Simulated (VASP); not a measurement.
Here is a VASP 6.6.1 calculation.

INCAR

```
SYSTEM = SrSi2Te2
PREC = Accurate
ENCUT = 500
EDIFF = 1E-6
ISMEAR = 0
SIGMA = 0.0288
LREAL = .False.
LASPH = .True.
NELM = 120
ALGO = Normal
ISIF = 2
LWAVE = .False.
LCHARG = .True.
GGA = PE
IVDW = 12
LELF = .True.
LVHAR = .True.
ISYM = 0
NBANDS = 23
GGA_COMPAT = .False.
```

KPOINTS

```
Automatic mesh
0
Gamma
  4 4 4
  0.5 0.5 0.5
```

The input POSCAR:

```
SrSi2Te2
1.0
    0.0000000000      4.7511320000      0.0000000000
    4.7511320000      0.0000000000      0.0000000000
    2.3755660000      2.3755660000     -5.5611880000
Te Si Sr
2 2 1
Direct
    0.7500000000      0.2500000000      0.5000000000
    0.2500000000      0.7500000000      0.5000000000
    0.3750000000      0.3750000000      0.2500000000
    0.6250000000      0.6250000000      0.7500000000
    0.0000000000      0.0000000000      0.0000000000
```

Potentials or basis: VASP PAW PBE potentials, release 64 (Te, Si, Sr_sv).

Run with:

```bash
$ cat potpaw_PBE.64/Te/POTCAR potpaw_PBE.64/Si/POTCAR potpaw_PBE.64/Sr_sv/POTCAR > POTCAR
$ mpirun -np 1 vasp_std > vasp.out
```

Estimate the band gap on the k mesh.

zero (bands 15 and 16 overlap by 0.31 eV).

What does it give for the pressure?

4.8 GPa.

Estimate the largest force.

1.515 eV/Å.

Predict the dispersion energy per atom.

-0.400 eV.

Stress tensor (GPa, compression positive):
```
 7.88  0.00  0.00
 0.00  7.88  0.00
 0.00  0.00 -1.39
```

Caveat: three body term missing; the stress differs along the axes, from -1 to 8 GPa; spin-orbit coupling is left out, which moves the levels of the heavy elements; forces of over 1 eV/Å act on the atoms, so gaps and moduli don't describe the material at rest.

Time and hardware: the PBE+D3(BJ) single point behind this (5 atoms in its input) took 4.7 min on one MPI rank of Intel Xeon 8481C. The host was shared, so the time is rough.
